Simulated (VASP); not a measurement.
# BaTiO3 (R3m) in VASP: further runs

The runs below take BaTiO3 through single point, with PBE.

All numbers are computed with VASP 6.6.1; they aren't measurements. Logs are shortened: lines on timing, memory, paths and dates and some standing lists are left out, and cuts for length are marked.

## 1. The cell of the first run

Symmetry: R3m, No. 160, trigonal system. The conventional cell has a = 5.726 Å, b = 5.726 Å, c = 7.069 Å, α = 90.00°, β = 90.00°, γ = 120.00°. Within 3.7 Å of Ba (site symmetry 3m) lie 12 O at 2.78 to 2.98 Å and 8 Ti at 3.43 to 3.64 Å. Ti (site symmetry 3m) has 6 O at 1.87 to 2.21 Å within 2.5 Å. Within 2.5 Å of O (site symmetry m) lie 2 Ti at 1.87 to 2.21 Å.

## 2. Single point, PBE

File INCAR:

```
ALGO     = Normal         # electronic algorithm
EDIFF    = 1E-6           # SCF threshold, eV
ENCUT    = 1340           # plane-wave cutoff, eV
GGA      = PE             # functional
GGA_COMPAT= F            
ISIF     = 2              # what is computed and relaxed
ISMEAR   = 0              # smearing method
LASPH    = T              # aspherical terms in the spheres
LCHARG   = F              # write CHGCAR
LREAL    = F              # projectors in reciprocal space
LWAVE    = F              # write WAVECAR
NBANDS   = 28             # bands
NELM     = 120            # most SCF steps
PREC     = Accurate       # precision mode
SIGMA    = 0.02           # smearing width, eV
```

File KPOINTS:

```
k-points
0
Gamma
  6 6 6
```

File POSCAR:

```
BaTiO3
1.0
    2.8631849017      1.6530605737      2.3562883358
   -2.8631849017      1.6530605737      2.3562883358
    0.0000000000     -3.3061211475      2.3562883357
Ba Ti O
1 1 3
Direct
    0.0034746585      0.0034746585      0.0034746585
    0.5177065123      0.5177065123      0.5177065123
    0.4868572253      0.9762053787      0.4868572253
    0.4868572253      0.4868572253      0.9762053787
    0.9762053787      0.4868572253      0.4868572253
```

Potentials or basis: VASP PAW PBE potentials, release 64 (Ba_sv, Ti_sv, O_h).

The run is started by

```
$ cat potpaw_PBE.64/Ba_sv/POTCAR potpaw_PBE.64/Ti_sv/POTCAR potpaw_PBE.64/O_h/POTCAR > POTCAR
$ mpirun -np 1 vasp_std > vasp.out
```

OUTCAR:

```text
EDIFF = 1E-6
   ENCUT = 1340
   GGA = PE
   ISIF = 2
   ISMEAR = 0
   LASPH = T
   LREAL = F
   NELM = 120
   PREC = Accurate

 ion  position               nearest neighbor table
   1  0.003  0.003  0.003-   3 2.78   5 2.78   4 2.78   3 2.87   5 2.87   5 2.87   3 2.87   4 2.87
                             4 2.87   5 2.98   3 2.98   4 2.98   2 3.43   2 3.48   2 3.48   2 3.48
   2  0.518  0.518  0.518-   4 1.87   3 1.87   5 1.87   4 2.21   3 2.21   5 2.21   1 3.43   1 3.48
                             1 3.48   1 3.48   1 3.54   1 3.54   1 3.54   1 3.64
   3  0.487  0.976  0.487-   2 1.87   2 2.21   1 2.78   1 2.87   1 2.87   1 2.98
   4  0.487  0.487  0.976-   2 1.87   2 2.21   1 2.78   1 2.87   1 2.87   1 2.98
   5  0.976  0.487  0.487-   2 1.87   2 2.21   1 2.78   1 2.87   1 2.87   1 2.98

  LATTYP: Found a trigonal (rhomboedric) cell.
 ALAT       =     4.0598684416
 COS(alpha) =     0.0052708044

  Lattice vectors:

 A1 = (   2.8631849017,   1.6530605737,   2.3562883358)
 A2 = (  -2.8631849017,   1.6530605737,   2.3562883358)
 A3 = (   0.0000000000,  -3.3061211475,   2.3562883357)

Analysis of symmetry for initial positions (statically):
=====================================================================
 Subroutine PRICEL returns:
 Original cell was already a primitive cell.

 Routine SETGRP: Setting up the symmetry group for a
 trigonal (rhombohedral) supercell.

 Subroutine GETGRP returns: Found  6 space group operations
 (whereof  6 operations were pure point group operations)
 out of a pool of 12 trial point group operations.

The static configuration has the point symmetry C_3v.

Analysis of symmetry for dynamics (positions and initial velocities):
=====================================================================
 Subroutine PRICEL returns:
 Original cell was already a primitive cell.

 Routine SETGRP: Setting up the symmetry group for a
 trigonal (rhombohedral) supercell.

 Subroutine GETGRP returns: Found  6 space group operations
 (whereof  6 operations were pure point group operations)
 out of a pool of 12 trial point group operations.

The dynamic configuration has the point symmetry C_3v.

 Subroutine INISYM returns: Found  6 space group operations
 (whereof  6 operations are pure point group operations),
 and found     1 'primitive' translations

----------------------------------------------------------------------------------------

                                     Primitive cell

  volume of cell :      66.9141

[... 91 lines left out ...]
   LASPH  =      T    aspherical Exc in radial PAW
   ENCUT  = 1340.0 eV  98.49 Ry    9.92 a.u.  12.12 12.12 12.12*2*pi/ulx,y,z
   NELM   =    120;   NELMIN=  2; NELMDL= -5     # of ELM steps
   EDIFF  = 0.1E-05   stopping-criterion for ELM
   LREAL  =      F    real-space projection
   EDIFFG = 0.1E-04   stopping-criterion for IOM
   NSW    =      0    number of steps for IOM
   IBRION =     -1    ionic relax: 0-MD 1-quasi-New 2-CG
   NFREE  =      0    steps in history (QN), initial steepest desc. (CG)
   ISIF   =      2    stress and relaxation
   ISYM   =      2    0-nonsym 1-usesym 2-fastsym
   POTIM  = 0.5000    time-step for ionic-motion
   TEBEG  =    0.0;   TEEND  =   0.0 temperature during run
   PSTRESS=    0.0 pullay stress
   NELECT =      40.0000    total number of electrons
   NUPDOWN=      -1.0000    fix difference up-down
   EMIN   =  10.00;   EMAX   =-10.00  energy-range for DOS
   EFERMI =   0.00;   METHOD = LEGACY
   ISMEAR =     0;   SIGMA  =   0.02  broadening in eV -4-tet -1-fermi 0-gaus
   EFERMI_NEDOS =   21; number of points for ismear=-14 and -15
   IALGO  =     38    algorithm
   IMIX   =      4    mixing-type and parameters
     AMIX     =   0.40;   BMIX     =  1.00
     AMIX_MAG =   1.60;   BMIX_MAG =  1.00
  volume/ion in A,a.u.               =      13.38        90.31
  Fermi-wavevector in a.u.,A,eV,Ry     =   1.379078  2.606080 25.876329  1.901857
  Thomas-Fermi vector in A             =   2.504081
   LORBIT       =      0    0 simple, 1 ext, 2 COOP (PROOUT), +10 PAW based schemes
   GGA     = PE    functional components
   LHFCALC =     F    Hartree Fock is set to
   AEXX    =    0.0000 exact exchange contribution
   IVDW    =     0    specifies the selected vdW correction
   LEPSILON=     F    determine dielectric tensor
   LRPA    =     F    only Hartree local field effects (RPA)
 non-spin polarized calculation
 Gauss-broadening in eV      SIGMA  =   0.02
  energy-cutoff  :     1340.00
  volume of cell :       66.91
 maximum number of plane-waves:      7484
   NGX = 25   NGY = 25   NGZ = 25

 number of electron      40.0000000 magnetization

 Free energy of the ion-electron system (eV)
  ---------------------------------------------------
  ext. energy  EPLUGINS =         0.00000000
  ---------------------------------------------------
  free energy    TOTEN  =       -40.08571418 eV

  energy without entropy =      -40.08571418  energy(sigma->0) =      -40.08571418

 E-fermi :   3.8633     XC(G=0): -11.0108

 val. band max:        3.7689029310   @ k =   0.5000   0.5000   0.5000
 cond. band min:       6.3592642570   @ k =   0.0000   0.0000   0.0000
 fundamental gap:      2.5903613261
 Fermi energy:         3.8632817998

 k-point     1 :       0.0000    0.0000    0.0000
  band No.  band energies     occupation
      1     -52.5180      2.00000
      2     -28.7737      2.00000
      3     -28.7709      2.00000
      4     -28.7709      2.00000
      5     -21.1237      2.00000
      6     -12.9323      2.00000
[... 733 lines left out ...]
     27      11.7462      0.00000
     28      12.2032      0.00000

 [... further k-points ...]
[... 5 lines left out ...]
  --------------------------------------------------------------------------------------
  -------------------------------------------------------------------------------------
  Total        0.5496179      0.5496179      0.5702971      0.0000000      0.0000000      0.0000000
  in kB       13.1599317     13.1599317     13.6550679      0.0000000      0.0000000      0.0000000
  external PRESSURE =      13.3249771 kB  Pullay stress =       0.0000000 kB

 VOLUME and BASIS-vectors are now :
 -----------------------------------------------------------------------------
  energy-cutoff  :     1340.00
  volume of cell :       66.91
      direct lattice vectors                 reciprocal lattice vectors
     2.863184902  1.653060574  2.356288336     0.174630706  0.100823085  0.141465426
    -2.863184902  1.653060574  2.356288336    -0.174630706  0.100823085  0.141465426
     0.000000000 -3.306121147  2.356288336     0.000000000 -0.201646170  0.141465426

 POSITION                                       TOTAL-FORCE (eV/Angst)
 -----------------------------------------------------------------------------------
      0.00000     -0.00000      0.02456         0.000000      0.000000     -0.046997
      0.00000     -0.00000      3.65960         0.000000      0.000000     -0.051490
     -1.40109      0.80892      4.59457        -0.015094      0.008715      0.032829
      0.00000     -1.61784      4.59457         0.000000     -0.017429      0.032829
      1.40109      0.80892      4.59457         0.015094      0.008715      0.032829
 -----------------------------------------------------------------------------------
    total drift:                               -0.000000     -0.000000     -0.002141

  FREE ENERGIE OF THE ION-ELECTRON SYSTEM (eV)
  ---------------------------------------------------
  free  energy   TOTEN  =       -40.0857141845 eV

  energy  without entropy=      -40.0857141845  energy(sigma->0) =      -40.08571418
```

OSZICAR:

```text
N       E                     dE             d eps       ncg     rms          rms(c)
DAV:   1     0.673549388557E+03    0.67355E+03   -0.35501E+04  1792   0.310E+03
DAV:   2     0.792988897163E+02   -0.59425E+03   -0.56928E+03  1828   0.643E+02
DAV:   3    -0.418904175056E+02   -0.12119E+03   -0.11461E+03  2776   0.214E+02
DAV:   4    -0.502418057317E+02   -0.83514E+01   -0.83164E+01  2352   0.539E+01
DAV:   5    -0.506029200932E+02   -0.36111E+00   -0.36081E+00  2852   0.111E+01    0.238E+01
DAV:   6    -0.402398928369E+02    0.10363E+02   -0.55515E+01  2812   0.677E+01    0.104E+01
DAV:   7    -0.402869764224E+02   -0.47084E-01   -0.13072E+01  2476   0.262E+01    0.735E+00
DAV:   8    -0.401059258875E+02    0.18105E+00   -0.72198E-01  2176   0.725E+00    0.421E+00
DAV:   9    -0.401159401018E+02   -0.10014E-01   -0.52005E-01  2688   0.695E+00    0.179E+00
DAV:  10    -0.400940711592E+02    0.21869E-01   -0.25552E-01  2408   0.482E+00    0.809E-01
DAV:  11    -0.400868329279E+02    0.72382E-02   -0.46230E-02  2412   0.132E+00    0.367E-01
DAV:  12    -0.400860655872E+02    0.76734E-03   -0.11241E-02  2308   0.103E+00    0.165E-01
DAV:  13    -0.400856971659E+02    0.36842E-03   -0.13870E-03  2236   0.396E-01    0.254E-02
DAV:  14    -0.400857145358E+02   -0.17370E-04   -0.13098E-04  2788   0.981E-02    0.156E-02
DAV:  15    -0.400857147374E+02   -0.20161E-06   -0.36063E-05  2140   0.578E-02    0.668E-03
DAV:  16    -0.400857141845E+02    0.55287E-06   -0.31292E-06  1736   0.193E-02
   1 F= -.40085714E+02 E0= -.40085714E+02  d E =-.111416E-13
```

stdout:

```text
POSCAR found type information on POSCAR BaTiO
 POSCAR found :  3 types and       5 ions
 scaLAPACK will be used
 LDA part: xc-table for (Slater+PW92), standard interpolation
 POSCAR, INCAR and KPOINTS ok, starting setup
 FFT: planning ... GRIDC
 FFT: planning ... GRID_SOFT
 FFT: planning ... GRID
 WAVECAR not read
 entering main loop
```

Wall time 3.2 min (1 thread of Intel Xeon Platinum 8488C (Sapphire Rapids), shared host); peak memory 0.48 GiB.

Results:

* Free energy: -40.0857 eV
* Pressure: 1.3 GPa
* Largest force: 0.051 eV/Å
* Band gap on the k mesh: 2.59 eV (least direct gap 3.13 eV)

Forces on the atoms (eV/Å):
```
Ba   0.000  0.000 -0.047
Ti   0.000  0.000 -0.051
O   -0.015  0.009  0.033
O    0.000 -0.017  0.033
O    0.015  0.009  0.033
```

Levels at points of the mesh, in eV from the valence-band top:
```
           k point  band 18  band 19  band 20  band 21  band 22  band 23
(0.00, 0.00, 0.00)    -0.69    -0.54    -0.54     2.59     2.59     2.77
(0.50, 0.00, 0.00)    -1.52    -1.05    -0.88     2.75     3.73     3.88
(0.50, 0.50, 0.00)    -0.92    -0.84    -0.09     3.82     3.83     4.13
(0.50, 0.50, 0.50)    -0.03    -0.03     0.00     4.16     4.39     4.39
```

Caveat: spin-orbit coupling is left out, which moves the levels of the heavy elements.

## 3. Single point, PBE

This run uses another cell than the first one, of 13.87 Å³/atom.

File INCAR:

```
SYSTEM = BaTiO3
  ALGO = Normal
  EDIFF = 1E-6
  ENCUT = 1340
  GGA = PE
  GGA_COMPAT = .False.
  ISIF = 2
  ISMEAR = 0
  LASPH = .True.
  LCHARG = .False.
  LREAL = .False.
  LWAVE = .False.
  NBANDS = 28
  NELM = 120
  PREC = Accurate
  SIGMA = 0.02
```

File KPOINTS:

```
k-points
0
Gamma
  6 6 6
  0 0 0
```

File POSCAR:

```
BaTiO3
1.0
    2.8931110532      1.6703384454      2.3919712619
   -2.8931110532      1.6703384454      2.3919712619
    0.0000000000     -3.3406768908      2.3919712618
Ba Ti O
1 1 3
Direct
    0.0065727720      0.0065727720      0.0065727720
    0.5217291551      0.5217291551      0.5217291551
    0.4855949404      0.9716091923      0.4855949404
    0.4855949404      0.4855949404      0.9716091923
    0.9716091923      0.4855949404      0.4855949404
```

Potentials or basis: VASP PAW PBE potentials, release 64 (Ba_sv, Ti_sv, O_h).

The run is started by

```
$ cat potpaw_PBE.64/Ba_sv/POTCAR potpaw_PBE.64/Ti_sv/POTCAR potpaw_PBE.64/O_h/POTCAR > POTCAR
$ mpirun -np 1 vasp_std > vasp.out
```

Wall time 6.7 min (1 thread of AMD EPYC 7R43 (Zen 3), shared host); peak memory 0.47 GiB.

Results (log left out):

* Free energy: -40.0798 eV
* Pressure: -1.8 GPa
* Largest force: 0.062 eV/Å
* Band gap on the k mesh: 2.79 eV (least direct gap 3.37 eV)

Forces on the atoms (eV/Å):
```
Ba   0.000  0.000 -0.060
Ti   0.000  0.000 -0.062
O   -0.014  0.008  0.041
O    0.000 -0.016  0.041
O    0.014  0.008  0.041
```

Levels at points of the mesh, in eV from the valence-band top:
```csv
k point,band 18,band 19,band 20,band 21,band 22,band 23
"(0.00, 0.00, 0.00)",-0.82,-0.66,-0.66,2.81,2.81,3.01
"(0.50, 0.00, 0.00)",-1.43,-1.12,-0.92,2.95,3.73,3.92
"(0.50, 0.50, 0.00)",-0.93,-0.82,-0.09,3.82,3.86,4.13
"(0.50, 0.50, 0.50)",-0.05,-0.05,0.00,4.07,4.36,4.36
```

Caveat: spin-orbit coupling is left out, which moves the levels of the heavy elements.
